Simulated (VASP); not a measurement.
# Fe2O3 (R-3c) in VASP: further runs, part 2 of 2

VASP 6.6.1.

### Step 4. Single point, PBE+U, collinear spin, antiferromagnetic start

This run uses another cell than the first one, of 10.09 Å³/atom.

INCAR reads:

```
  PREC = Accurate
  ENCUT = 600
  EDIFF = 1E-6
  ISMEAR = 0
  SIGMA = 0.05
  LREAL = False
  LASPH = True
  NELM = 200
  ALGO = Normal
  ISIF = 2
  LWAVE = False
  LCHARG = False
  ISPIN = 2
  MAGMOM = 4.16 -4.16 4.16 -4.16 0 0 0 0 0 0
  LORBIT = 11
  LMAXMIX = 4
  LDAU = True
  LDAUTYPE = 2
  LDAUL = 2 -1
  LDAUU = 4 0
  LDAUJ = 0 0
  LDAUPRINT = 1
  GGA = PE
  NBANDS = 49
  GGA_COMPAT = False
```

KPOINTS reads:

```
regular mesh
0
Gamma
  4 4 4
```

POSCAR reads:

```
Fe2O3
1.0
    2.5190000000      1.4543453281      4.5906666667
   -2.5190000000      1.4543453281      4.5906666667
    0.0000000000     -2.9086906562      4.5906666667
Fe O
4 6
Direct
    0.3553279735      0.3553279735      0.3553279735
    0.1446720238      0.1446720238      0.1446720238
    0.6446720265      0.6446720265      0.6446720265
    0.8553279762      0.8553279762      0.8553279762
    0.5555685457      0.9444314618      0.2499999936
    0.2499999936      0.5555685457      0.9444314618
    0.9444314618      0.2499999936      0.5555685457
    0.4444314543      0.0555685382      0.7500000064
    0.7500000064      0.4444314543      0.0555685382
    0.0555685382      0.7500000064      0.4444314543
```

Launch:

```sh
cat potpaw_PBE.64/Fe/POTCAR potpaw_PBE.64/O/POTCAR > POTCAR
mpirun -np 1 vasp_std > vasp.out
```

It took 6.3 min on 1 thread of Oxide Virtual Turin-like, shared host; peak memory 0.41 GiB.

The run converged. Its results:

```yaml
Free_energy: -68.6129 eV
Pressure: 3.7 GPa
Largest_force: 0.151 eV/Å
Band_gap_on_the_k_mesh: 2.21 eV (least direct gap 2.26 eV)
Net_moment: 0.00 μB per cell
Site_moments: Fe +4.16, -4.16 (each value once); O +0.00 μB
Valence_electrons_inside_the_program's_atomic_spheres: Fe 6.78; O 5.04
```

Forces in eV/Å, atoms in the order of the input:
```
Fe   0.000  0.000 -0.151
Fe   0.000  0.000  0.151
Fe   0.000  0.000  0.151
Fe   0.000  0.000 -0.151
O    0.014  0.000  0.000
O   -0.007  0.012  0.000
O   -0.007 -0.012  0.000
O   -0.014  0.000  0.000
O    0.007 -0.012  0.000
O    0.007  0.012  0.000
```

Stress tensor (GPa, compression positive):
```
3.91 0.00 0.00
0.00 3.91 0.00
0.00 0.00 3.27
```

Levels at points of the mesh, in eV from the valence-band top:
Spin up:
| k point | band 31 | band 32 | band 33 | band 34 | band 35 | band 36 | band 37 | band 38 |
| --- | --- | --- | --- | --- | --- | --- | --- | --- |
| (0.00, 0.00, 0.00) | -0.38 | -0.38 | -0.29 | -0.29 | 2.44 | 2.64 | 2.64 | 2.80 |
| (0.50, 0.00, 0.00) | -0.79 | -0.71 | -0.32 | -0.14 | 2.25 | 2.31 | 2.61 | 2.66 |
| (0.50, 0.50, 0.00) | -0.94 | -0.90 | -0.49 | -0.26 | 2.21 | 2.45 | 2.63 | 2.72 |
| (0.50, 0.50, 0.50) | -0.65 | -0.65 | -0.17 | -0.17 | 2.52 | 2.52 | 2.58 | 2.60 |
Spin down:
| k point | band 30 | band 31 | band 32 | band 33 | band 34 | band 35 | band 36 | band 37 | band 38 | band 39 |
| --- | --- | --- | --- | --- | --- | --- | --- | --- | --- | --- |
| (0.00, 0.00, 0.00) | -0.69 | -0.38 | -0.38 | -0.29 | -0.29 | 2.44 | 2.64 | 2.64 | 2.80 | 2.83 |
| (0.50, 0.00, 0.00) | -0.93 | -0.79 | -0.71 | -0.32 | -0.14 | 2.25 | 2.31 | 2.61 | 2.66 | 2.88 |
| (0.50, 0.50, 0.00) | -1.40 | -0.94 | -0.90 | -0.49 | -0.26 | 2.21 | 2.45 | 2.63 | 2.72 | 2.86 |
| (0.50, 0.50, 0.50) | -1.97 | -0.65 | -0.65 | -0.17 | -0.17 | 2.52 | 2.52 | 2.58 | 2.60 | 2.91 |

Eigenvalues of the final occupation matrices:
```tsv
site	spin	trace	eigenvalues
site 1 d	1	5.00	0.98 0.98 0.98 1.04 1.04
site 1 d	2	0.87	0.09 0.09 0.10 0.29 0.29
site 2 d	1	0.87	0.09 0.09 0.10 0.29 0.29
site 2 d	2	5.00	0.98 0.98 0.98 1.04 1.04
site 3 d	1	5.00	0.98 0.98 0.98 1.04 1.04
site 3 d	2	0.87	0.09 0.09 0.10 0.29 0.29
site 4 d	1	0.87	0.09 0.09 0.10 0.29 0.29
site 4 d	2	5.00	0.98 0.98 0.98 1.04 1.04
```

Caveat: the cell stands under pressure. A k mesh can miss the band edges.

### Step 5. Single point, PBE+U, collinear spin, antiferromagnetic start

INCAR reads:

```
PREC = Accurate ; ENCUT = 600
EDIFF = 1E-6 ; ISMEAR = 0
SIGMA = 0.05 ; LREAL = F
LASPH = T ; NELM = 200
ALGO = Normal ; ISIF = 2
LWAVE = F ; LCHARG = F
ISPIN = 2 ; MAGMOM = 5 -5 5 -5 0 0 0 0 0 0
LORBIT = 11 ; LMAXMIX = 4
LDAU = T ; LDAUTYPE = 2
LDAUL = 2 -1 ; LDAUU = 4 0
LDAUJ = 0 0 ; LDAUPRINT = 1
GGA = PE ; NBANDS = 49
GGA_COMPAT = F
```

KPOINTS is that of step 4.

POSCAR reads:

```
Fe2O3
1.0
    2.5847951742      1.4923321896      4.6467741412
   -2.5847951742      1.4923321896      4.6467741412
    0.0000000000     -2.9846643792      4.6467741412
Fe O
4 6
Direct
    0.3549336524      0.3549336524      0.3549336524
    0.1450663476      0.1450663476      0.1450663476
    0.6450663476      0.6450663476      0.6450663476
    0.8549336524      0.8549336524      0.8549336524
    0.5536335344      0.9463664656      0.2500000000
    0.2500000000      0.5536335344      0.9463664656
    0.9463664656      0.2500000000      0.5536335344
    0.4463664656      0.0536335344      0.7500000000
    0.7500000000      0.4463664656      0.0536335344
    0.0536335344      0.7500000000      0.4463664656
```

Launch:

```sh
cat potpaw_PBE.64/Fe/POTCAR potpaw_PBE.64/O/POTCAR > POTCAR
mpirun -np 1 vasp_std > vasp.out
```

It took 5.8 min on 1 thread of Oxide Virtual Turin-like, shared host; peak memory 0.42 GiB.

Results (log left out):

```
Free energy                                           : -68.5117 eV
Pressure                                              : -8.1 GPa
Largest force                                         : 0.122 eV/Å
Band gap on the k mesh                                : 2.16 eV (least direct gap 2.21 eV)
Net moment                                            : 0.00 μB per cell
Site moments                                          : Fe +4.17, -4.17 (each value once); O +0.00 μB
Valence electrons inside the program's atomic spheres : Fe 6.62; O 5.00
```

Forces in eV/Å, atoms in the order of the input:
```
Fe   0.000  0.000 -0.024
Fe   0.000  0.000  0.024
Fe   0.000  0.000  0.024
Fe   0.000  0.000 -0.024
O    0.122  0.000  0.000
O   -0.061  0.105  0.000
O   -0.061 -0.105  0.000
O   -0.122  0.000  0.000
O    0.061 -0.105  0.000
O    0.061  0.105  0.000
```

Stress tensor (GPa, compression positive):
```
-9.20  0.00  0.00
 0.00 -9.20  0.00
 0.00  0.00 -5.92
```

Levels at points of the mesh, in eV from the valence-band top:
Spin up:
```csv
k point,band 30,band 31,band 32,band 33,band 34,band 35,band 36,band 37,band 38,band 39
"(0.00, 0.00, 0.00)",-0.52,-0.31,-0.31,-0.27,-0.27,2.38,2.55,2.55,2.66,2.73
"(0.50, 0.00, 0.00)",-0.78,-0.74,-0.68,-0.33,-0.12,2.22,2.26,2.53,2.57,2.75
"(0.50, 0.50, 0.00)",-1.26,-0.83,-0.81,-0.44,-0.25,2.16,2.39,2.56,2.61,2.74
"(0.50, 0.50, 0.50)",-1.76,-0.59,-0.59,-0.15,-0.15,2.45,2.45,2.49,2.51,2.76
```
Spin down:
```tsv
k point	band 31	band 32	band 33	band 34	band 35	band 36	band 37	band 38
(0.00, 0.00, 0.00)	-0.31	-0.31	-0.27	-0.27	2.38	2.55	2.55	2.66
(0.50, 0.00, 0.00)	-0.74	-0.68	-0.33	-0.12	2.22	2.26	2.53	2.57
(0.50, 0.50, 0.00)	-0.83	-0.81	-0.44	-0.25	2.16	2.39	2.56	2.61
(0.50, 0.50, 0.50)	-0.59	-0.59	-0.15	-0.15	2.45	2.45	2.49	2.51
```

Eigenvalues of the final occupation matrices:
| site | spin | trace | eigenvalues |
| --- | --- | --- | --- |
| site 1 d | 1 | 4.98 | 0.97 0.97 0.98 1.03 1.03 |
| site 1 d | 2 | 0.83 | 0.08 0.08 0.09 0.29 0.29 |
| site 2 d | 1 | 0.83 | 0.08 0.08 0.09 0.29 0.29 |
| site 2 d | 2 | 4.98 | 0.97 0.97 0.98 1.03 1.03 |
| site 3 d | 1 | 4.98 | 0.97 0.97 0.98 1.03 1.03 |
| site 3 d | 2 | 0.83 | 0.08 0.08 0.09 0.29 0.29 |
| site 4 d | 1 | 0.83 | 0.08 0.08 0.09 0.29 0.29 |
| site 4 d | 2 | 4.98 | 0.97 0.97 0.98 1.03 1.03 |

Caveat: the cell stands under tension. A k mesh can miss the band edges.

### Step 6. Overview

| spin | cell | k mesh | gap on the mesh (eV) | pressure (GPa) | moment (μB) | largest force (eV/Å) |
| --- | --- | --- | --- | --- | --- | --- |
| collinear, antiferromagnetic start | a = 5.523 Å, angles 55.8°, 10 atoms, atomic positions A | 3 × 3 × 3 | 1.79 | -6.6 | 0.00 | 0.23 |
| collinear, ferromagnetic start | a = 5.523 Å, angles 55.8°, 10 atoms, atomic positions A | 4 × 4 × 4 | 1.20 | -4.2 | 20.00 | 0.14 |
| collinear, antiferromagnetic start | a = 5.435 Å, angles 55.2°, 10 atoms, atomic positions B | 4 × 4 × 4 | 2.21 | 3.7 | 0.00 | 0.15 |
| collinear, antiferromagnetic start | a = 5.523 Å, angles 55.8°, 10 atoms, atomic positions A | 4 × 4 × 4 | 2.16 | -8.1 | 0.00 | 0.12 |

Alike in all rows: task single point; level PBE+U; potentials or basis VASP PAW PBE potentials, release 64 (Fe, O); Fe d U = 4.0 eV; cutoff (eV) 600; smearing gaussian 0.05 eV.

Caveats: some runs use coarse meshes; the cell stands under tension (at least some runs); the run started ferromagnetic, and an antiferromagnetic order may lie lower in energy (at least some runs); the cell stands under pressure (at least some runs).

Total energies depend on the potentials used, so only differences within one code and one set of settings carry meaning.
